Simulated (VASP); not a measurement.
Set up this calculation in VASP 6.6.1, as the native input.

* Task: single point
* Functional: LDA
* Potentials or basis: VASP PAW LDA potentials, release 64 (Ti_sv, O)
* Cutoff: 600 eV
* k mesh: 7 × 7 × 7
* Occupations: gaussian, width 0.05 eV
* Spin: collinear spin
* Starting moments: [1.54, 0.11] μB
* Fixed moment: 2.2 μB
* Hubbard terms: Ti d U = 5.0 eV
* Dipole correction: no
* Further INCAR settings: ALGO = Normal; EDIFF = 1e-06; NBANDS = 20

The structure of TiO lies in POSCAR:

```
TiO
1.0
    0.0000000000      2.4692916300      2.4692916300
    2.4692916300      0.0000000000      2.4692916300
    2.4692916300      2.4692916300      0.0000000000
Ti O
1 1
Direct
    0.0000000000      0.0000000000      0.0000000000
    0.2500000000      0.2500000000      0.2500000000
```

The input as run:

INCAR

```
ALGO = Normal ; EDIFF = 1E-6
ENCUT = 600 ; GGA_COMPAT = False
ISIF = 2 ; ISMEAR = 0
ISPIN = 2 ; LASPH = True
LCHARG = True ; LDAU = True
LDAUJ = 0 0 ; LDAUL = 2 -1
LDAUPRINT = 1 ; LDAUTYPE = 2
LDAUU = 5 0 ; LELF = True
LMAXMIX = 4 ; LORBIT = 11
LREAL = False ; LVHAR = True
LWAVE = False ; MAGMOM = 1.54 0.11
NBANDS = 20 ; NELM = 200
NUPDOWN = 2.2 ; PREC = Accurate
SIGMA = 0.05
```

KPOINTS

```
k-points
0
Gamma
  7 7 7
```

Potentials or basis: VASP PAW LDA potentials, release 64 (Ti_sv, O).

Run with:

```bash
$ cat potpaw_LDA.64/Ti_sv/POTCAR potpaw_LDA.64/O/POTCAR > POTCAR
$ mpirun -np 1 vasp_std > vasp.out
```

Results of the run:

| Item | Value |
| --- | --- |
| Pressure | -3.6 GPa |
| Net moment | 2.20 μB per cell |
| Site moments | Ti +1.73; O +0.06 μB |
| Valence electrons inside the program's atomic spheres | Ti 10.25; O 4.97 |

Caveat: the cell stands under tension; the total moment is fixed, so each spin has its own Fermi level and the state may be an excited one.

It took 46 s on 1 thread of Intel(R) Xeon(R) Processor (Emerald Rapids), with other jobs on the host, peak memory 0.16 GiB.
